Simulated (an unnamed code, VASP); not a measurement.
MgSe in VASP and in the unnamed code

```
CELL_PARAMETERS angstrom
0.00000 2.96893 2.96893
2.96893 0.00000 2.96893
2.96893 2.96893 0.00000
ATOMIC_POSITIONS crystal
Mg 0.00000 0.00000 0.00000
Se 0.25000 0.25000 0.25000
```

Alike in both runs: task single point; functional BLYP; k mesh 4 × 4 × 4; occupations gaussian, width 0.1 eV; no spin polarisation.

|  | VASP | unnamed code |
| --- | --- | --- |
| version | VASP 6.6.1 | unnamed code |
| potentials or method | VASP PAW PBE potentials, release 64 (Mg, Se), cutoff 600 eV | scalar-relativistic, plane waves, PAW |
| valence electrons in the cell | 8 | 26 |

|  | VASP | unnamed code | unnamed code less VASP |
| --- | --- | --- | --- |
| gap on the k mesh at the Fermi level (eV) | 2.78 | 2.77 | -0.015 |
| least direct gap on the mesh (eV) | 2.78 | 2.77 | -0.015 |
| pressure (GPa) | 2.9 | 2.8 | -0.08 |

VASP's potentials were made for PBE, not for BLYP. VASP's potentials hold 8 valence electrons a cell and the unnamed code's 26, so a difference there can come from the potentials and not from the codes.

The k mesh is coarse, so the values compare programs but aren't converged.

Time and hardware:

- unnamed code: 3.7 s of wall time on 1 thread (processor not recorded), started by `dft run input.yaml --threads 1 --pin off --max-ram 1331MiB --backend cpu --events-out ev --progress --plain --runs-dir out`.

Each run was timed once on a host shared with other jobs, which can slow it. A run may also have computed things that aren't shown. The unnamed code was a development build. These times show the scale of the cost.
